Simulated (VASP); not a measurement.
Runs of VASP 6.6.1 on MgS. The structure is that of space group Fm-3m (No. 225), or close to it. The cells are those of the table. 

```tsv
cell	gap on the mesh (eV)	pressure (GPa)
a = 3.863 Å, angles 60.0°, 2 atoms	2.44	-7.6
a = 3.726, b = 3.726, c = 3.679 Å, angles 60.4, 60.4, 59.2°, 2 atoms	2.62	-0.9
a = 3.495 Å, angles 60.0°, 2 atoms	3.09	(a)
a = 3.771 Å, angles 60.0°, 2 atoms	(c)	-4.1
a = 3.726, b = 3.726, c = 3.771 Å, angles 59.6, 59.6, 60.8°, 2 atoms	2.56	-2.5
a = 3.588, b = 3.588, c = 3.495 Å, angles 60.9, 60.9, 58.3°, 2 atoms	(b)	11.3
a = 3.587 Å, angles 60.0°, 2 atoms	2.94	7.8
```

Alike in all rows: task single point; level PBE; potentials or basis VASP PAW PBE potentials, release 64 (Mg, S); no spin polarisation; k mesh 8 × 8 × 8; cutoff (eV) 600; smearing gaussian 0.05 eV.

Question: Estimate the missing entries.

Answer: (a) 17.3; (b) 2.78; (c) 2.61.

Caveats: the cell stands under tension (at least some runs); the cell stands under pressure (at least some runs); the stress differs along the axes, from 6 to 14 GPa (at least some runs).

A k mesh can miss the band edges.

Run times: 7 timed runs behind this (PBE single point; inputs of 2 atoms) took 15 to 31 s of wall time each (median 19 s), on one MPI rank of Intel Xeon 8259CL. Launch command: `mpirun -np 1 vasp_std > vasp.out`. The hosts were shared, so the times are rough.
